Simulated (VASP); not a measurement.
# Sc3PdRu (Pm-3m) in VASP: notebook, part 2 of 2

VASP 6.6.1.

**3. Single point, PBE**

This run uses another cell than the first one, of 23.63 Å³/atom.

Contents of INCAR:

```
PREC = Accurate
ENCUT = 500
EDIFF = 1E-6
ISMEAR = 0
SIGMA = 0.1
LREAL = F
LASPH = T
NELM = 120
ALGO = Normal
ISIF = 2
LWAVE = F
LCHARG = T
GGA = PE
LELF = T
LVHAR = T
NBANDS = 36
GGA_COMPAT = F
```

Contents of KPOINTS:

```
Automatic mesh
0
Gamma
  8 8 8
```

Contents of POSCAR:

```
Sc3PdRu
1.0
    4.9066263859      0.0000000000      0.0000000000
    0.0000000000      4.9066263859      0.0000000000
    0.0000000000      0.0000000000      4.9066263859
Sc Ru Pd
3 1 1
Direct
    0.0000000000      0.5000000000      0.5000000000
    0.5000000000      0.0000000000      0.5000000000
    0.5000000000      0.5000000000      0.0000000000
    0.5000000000      0.5000000000      0.5000000000
    0.0000000000      0.0000000000      0.0000000000
```

Potentials or basis: VASP PAW PBE potentials, release 64 (Sc_sv, Ru_pv, Pd).

Command:

```bash
$ cat potpaw_PBE.64/Sc_sv/POTCAR potpaw_PBE.64/Ru_pv/POTCAR potpaw_PBE.64/Pd/POTCAR > POTCAR
$ mpirun -np 1 vasp_std > vasp.out
```

OUTCAR:

```text
PREC = Accurate
   ENCUT = 500
   EDIFF = 1E-6
   ISMEAR = 0
   LREAL = F
   LASPH = T
   NELM = 120
   ISIF = 2
   GGA = PE

 ion  position               nearest neighbor table
   1  0.000  0.500  0.500-   4 2.45   4 2.45
   2  0.500  0.000  0.500-   4 2.45   4 2.45
   3  0.500  0.500  0.000-   4 2.45   4 2.45
   4  0.500  0.500  0.500-   1 2.45   2 2.45   3 2.45   3 2.45   2 2.45   1 2.45
   5  0.000  0.000  0.000-

  LATTYP: Found a simple cubic cell.
 ALAT       =     4.9066263859

  Lattice vectors:

 A1 = (   4.9066263859,   0.0000000000,   0.0000000000)
 A2 = (   0.0000000000,   4.9066263859,   0.0000000000)
 A3 = (   0.0000000000,   0.0000000000,   4.9066263859)

Analysis of symmetry for initial positions (statically):
=====================================================================
 Subroutine PRICEL returns:
 Original cell was already a primitive cell.

 Routine SETGRP: Setting up the symmetry group for a
 simple cubic supercell.

 Subroutine GETGRP returns: Found 48 space group operations
 (whereof 48 operations were pure point group operations)
 out of a pool of 48 trial point group operations.

The static configuration has the point symmetry O_h .

Analysis of symmetry for dynamics (positions and initial velocities):
=====================================================================
 Subroutine PRICEL returns:
 Original cell was already a primitive cell.

 Routine SETGRP: Setting up the symmetry group for a
 simple cubic supercell.

 Subroutine GETGRP returns: Found 48 space group operations
 (whereof 48 operations were pure point group operations)
 out of a pool of 48 trial point group operations.

The dynamic configuration has the point symmetry O_h .
[... 121 lines left out ...]
   EFERMI_NEDOS =   21; number of points for ismear=-14 and -15
   IALGO  =     38    algorithm
   IMIX   =      4    mixing-type and parameters
     AMIX     =   0.40;   BMIX     =  1.00
     AMIX_MAG =   1.60;   BMIX_MAG =  1.00
  volume/ion in A,a.u.               =      23.63       159.43
  Fermi-wavevector in a.u.,A,eV,Ry     =   1.284055  2.426511 22.433231  1.648796
  Thomas-Fermi vector in A             =   2.416271
   LORBIT       =      0    0 simple, 1 ext, 2 COOP (PROOUT), +10 PAW based schemes
   GGA     = PE    functional components
   LHFCALC =     F    Hartree Fock is set to
   AEXX    =    0.0000 exact exchange contribution
   IVDW    =     0    specifies the selected vdW correction
   LEPSILON=     F    determine dielectric tensor
   LRPA    =     F    only Hartree local field effects (RPA)
 non-spin polarized calculation
 Gauss-broadening in eV      SIGMA  =   0.10
  energy-cutoff  :      500.00
  volume of cell :      118.13
 maximum number of plane-waves:      3028
 NGX is ok and might be reduce to    36

 number of electron      57.0000003 magnetization

 Free energy of the ion-electron system (eV)
  ---------------------------------------------------
  ext. energy  EPLUGINS =         0.00000000
  ---------------------------------------------------
  free energy    TOTEN  =       -33.60130662 eV

  energy without entropy =      -33.58627711  energy(sigma->0) =      -33.59379186

 E-fermi :   4.5560     XC(G=0): -10.0907

 val. band max:        4.5445954140   @ k =   0.3750   0.2500   0.2500
 cond. band min:       4.6402058099   @ k =   0.5000   0.3750   0.1250
 fundamental gap:      0.0956103959
 Fermi energy:         4.5560348518

 k-point     1 :       0.0000    0.0000    0.0000
  band No.  band energies     occupation
      1     -45.2868      2.00000
      2     -45.2627      2.00000
      3     -45.2627      2.00000
      4     -37.6533      2.00000
      5     -37.6533      2.00000
      6     -37.6533      2.00000
[... 925 lines left out ...]
     35       6.2487      0.00000
     36       6.4424      0.00000

 [... further k-points ...]

------------------------ aborting loop because EDIFF is reached ----------------------------------------

  FORCE on cell =-STRESS in cart. coord.  units (eV):
  Direction    XX          YY          ZZ          XY          YZ          ZX
  --------------------------------------------------------------------------------------
  -------------------------------------------------------------------------------------
  Total        0.1899358      0.1899358      0.1899358     -0.0000000      0.0000000      0.0000000
  in kB        2.5761346      2.5761346      2.5761346     -0.0000000      0.0000000      0.0000000
  external PRESSURE =       2.5761346 kB  Pullay stress =       0.0000000 kB

 VOLUME and BASIS-vectors are now :
 -----------------------------------------------------------------------------
  energy-cutoff  :      500.00
  volume of cell :      118.13
      direct lattice vectors                 reciprocal lattice vectors
     4.906626386  0.000000000  0.000000000     0.203806021  0.000000000  0.000000000
     0.000000000  4.906626386  0.000000000     0.000000000  0.203806021  0.000000000
     0.000000000  0.000000000  4.906626386     0.000000000  0.000000000  0.203806021

 POSITION                                       TOTAL-FORCE (eV/Angst)
 -----------------------------------------------------------------------------------
      0.00000      2.45331      2.45331         0.000000      0.000000      0.000000
      2.45331      0.00000      2.45331         0.000000      0.000000      0.000000
      2.45331      2.45331      0.00000         0.000000      0.000000      0.000000
      2.45331      2.45331      2.45331         0.000000      0.000000      0.000000
      0.00000      0.00000      0.00000         0.000000      0.000000      0.000000
 -----------------------------------------------------------------------------------
    total drift:                                0.000000      0.000000      0.000000

  FREE ENERGIE OF THE ION-ELECTRON SYSTEM (eV)
  ---------------------------------------------------
  free  energy   TOTEN  =       -33.6013066192 eV

  energy  without entropy=      -33.5862771090  energy(sigma->0) =      -33.59379186
```

stdout:

```text
POSCAR found type information on POSCAR ScRuPd
 POSCAR found :  3 types and       5 ions
 scaLAPACK will be used
 LDA part: xc-table for (Slater+PW92), standard interpolation
 POSCAR, INCAR and KPOINTS ok, starting setup
 FFT: planning ... GRIDC
 FFT: planning ... GRID_SOFT
 FFT: planning ... GRID
 WAVECAR not read
 entering main loop
```

Run time: 3.3 min. Hardware: 1 thread of Intel Xeon 8481C, shared host; peak memory 0.29 GiB.

Results:

* Free energy: -33.6013 eV
* Pressure: 0.3 GPa
* Band gap on the k mesh: zero (an odd number of electrons rules out a gap without spin polarisation)

Levels at points of the mesh, in eV from the Fermi level:
```tsv
k point	band 25	band 26	band 27	band 28	band 29	band 30	band 31	band 32
(0.00, 0.00, 0.00)	-1.81	-1.81	-1.73	0.70	0.70	1.28	1.28	1.28
(0.50, 0.00, 0.00)	-1.98	-1.79	-1.64	-0.36	0.74	0.74	1.23	1.30
(0.50, 0.50, 0.00)	-1.65	-1.65	-1.34	-0.64	-0.54	-0.03	0.33	0.54
(0.50, 0.50, 0.50)	-1.28	-1.28	-0.54	-0.53	-0.53	-0.53	1.08	1.08
```

**4. Single point, PBE**

This run uses another cell than the first one, of 23.56 Å³/atom.

Contents of INCAR:

```
SYSTEM = Sc3PdRu
PREC = Accurate
ENCUT = 500
EDIFF = 1E-6
ISMEAR = 0
SIGMA = 0.1
LREAL = .False.
LASPH = .True.
NELM = 120
ALGO = Normal
ISIF = 2
LWAVE = .False.
LCHARG = .True.
GGA = PE
LELF = .True.
LVHAR = .True.
NBANDS = 36
GGA_COMPAT = .False.
```

Contents of KPOINTS:

```
Automatic mesh
0
Gamma
  4 4 4
  0 0 0
```

POSCAR: that of step 3 with these lines changed.

```diff
@@ -2,5 +2,5 @@
 1.0
-    4.9066263859      0.0000000000      0.0000000000
-    0.0000000000      4.9066263859      0.0000000000
-    0.0000000000      0.0000000000      4.9066263859
+    4.9023291962      0.0000000000      0.0000000000
+    0.0000000000      4.9023291962      0.0000000000
+    0.0000000000      0.0000000000      4.9023291962
 Sc Ru Pd
```

Command:

```bash
$ cat potpaw_PBE.64/Sc_sv/POTCAR potpaw_PBE.64/Ru_pv/POTCAR potpaw_PBE.64/Pd/POTCAR > POTCAR
$ mpirun -np 1 vasp_std > vasp.out
```

Run time: 52 s. Hardware: 1 thread of AMD EPYC (Zen 3), shared host; peak memory 0.19 GiB.

It converged, with:

```
Free energy            : -33.5774 eV
Pressure               : 0.6 GPa
Band gap on the k mesh : zero (an odd number of electrons rules out a gap without spin polarisation)
```

Levels at points of the mesh, in eV from the Fermi level:
```tsv
k point	band 26	band 27	band 28	band 29	band 30	band 31
(0.00, 0.00, 0.00)	-1.66	-1.60	0.84	0.84	1.44	1.44
(0.50, 0.00, 0.00)	-1.66	-1.48	-0.22	0.87	0.87	1.37
(0.50, 0.50, 0.00)	-1.50	-1.21	-0.49	-0.40	0.09	0.47
(0.50, 0.50, 0.50)	-1.14	-0.40	-0.39	-0.39	-0.39	1.20
```

**5. Overview**

| task | cell | k mesh | gap on the mesh (eV) | pressure (GPa) |
| --- | --- | --- | --- | --- |
| relaxation of cell and atoms | relaxed from a = 4.321 Å, 5 atoms | 4 × 4 × 4 | none | -0.1 |
| single point | a = 4.907 Å, 5 atoms | 8 × 8 × 8 | none | 0.3 |
| single point | a = 4.902 Å, 5 atoms | 4 × 4 × 4 | none | 0.6 |

Alike in all rows: level PBE; potentials or basis VASP PAW PBE potentials, release 64 (Sc_sv, Ru_pv, Pd); no spin polarisation; cutoff (eV) 500; smearing gaussian 0.1 eV.

Caveats: some runs use coarse meshes; the volume moved by over 15 % at a fixed basis, so the end points are rough (at least some runs).

Absolute energies hang on the potentials; compare differences alone.

The gap in the log of VASP goes by the Fermi energy; the results here count the filled bands.